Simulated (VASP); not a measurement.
Mg2CdO3:

```
CELL_PARAMETERS angstrom
4.21867 0.00000 0.00000
0.00000 4.21867 0.00000
0.00000 0.00000 4.63607
ATOMIC_POSITIONS crystal
Mg 0.50000 0.00000 0.43162
Mg 0.00000 0.50000 0.43162
Cd 0.00000 0.00000 0.07399
O 0.00000 0.00000 0.44838
O 0.50000 0.00000 0.81253
O 0.00000 0.50000 0.81253
```

The cell was generated, and may not be a known phase.

```yaml
Program: VASP 6.6.1
Task: relaxation of cell and atoms
Functional: PBE
Potentials_or_basis: VASP PAW PBE potentials, release 64 (Mg, Cd, O)
Cutoff: 600 eV
k_mesh: 3 × 3 × 3
Occupations: gaussian, width 0.15 eV
Spin: no spin polarisation
```

At the start: pressure 22.4 GPa; volume 13.75 Å³/atom.

Where does the relaxation end?

Over 28 steps the energy falls by 996.6 meV/atom and the volume is 15.69 Å³/atom (+14.1 %); space group P4mm (No. 99, to 0.1 Å) before, P4/mmm (No. 123, to 0.1 Å).

The path:
```csv
step,energy change (eV),largest force (eV/Å),pressure (GPa),volume (Å³)
1,0.0000,17.0661,22.42,82.51
2,-0.7561,8.2211,-3.06,107.09
3,-3.0687,3.4638,-3.19,92.42
4,-3.1046,3.3828,-2.83,91.80
5,-3.1605,2.8233,-0.38,88.93
6,-3.1671,3.0082,-1.13,89.65
7,-4.1288,2.2834,0.59,89.68
8,-4.7004,2.8208,6.30,89.35
9,-5.0929,1.6996,1.19,91.90
10,-5.1949,1.2043,-3.15,94.75
11,-5.1980,1.1997,-2.63,94.36
12,-5.3541,1.1893,-2.00,93.28
13,-5.6899,2.1165,1.75,89.95
14,-3.8231,11.7593,27.85,83.01
15,-5.6783,2.0622,2.73,89.56
16,-5.4805,5.1497,10.88,86.33
17,-5.6920,2.4508,3.94,88.93
18,-5.8009,1.9319,3.86,89.04
19,-5.8813,0.4963,5.28,89.31
20,-5.8957,0.8419,4.55,89.23
21,-5.8964,0.7367,4.66,89.25
22,-5.9351,0.3850,2.70,90.55
23,-5.9526,0.5844,0.21,92.41
24,-5.9527,0.5620,0.37,92.29
25,-5.9596,0.3180,0.14,92.63
26,-5.9666,0.6097,-0.36,93.47
27,-5.9721,0.4698,-0.31,93.64
28,-5.9798,0.0546,-0.10,94.13
```

Final structure:
```
Mg Cd O
1.0
     4.82004    0.00000    0.00000
     0.00000    4.82004    0.00000
     0.00000    0.00000    4.05144
Mg Cd O
2 1 3
Direct
  0.50000 0.00000 0.41934
  0.00000 0.50000 0.41934
  0.00000 0.00000 0.91669
  0.00000 0.00000 0.41675
  0.50000 0.00000 0.91927
  0.00000 0.50000 0.91927
```

Caveat: the k points lie up to 0.52 Å⁻¹ apart in the final cell; the relaxation stopped at a loose force limit of 0.08 eV/Å, so its end isn't a converged minimum.

The PBE cell relaxation behind this (6 atoms in its input) needed 8.4 min of wall time on one MPI rank of Intel Xeon (Emerald Rapids). Launch command: `mpirun -np 1 vasp_std > vasp.out`. The host was shared with other jobs, which can slow a run.
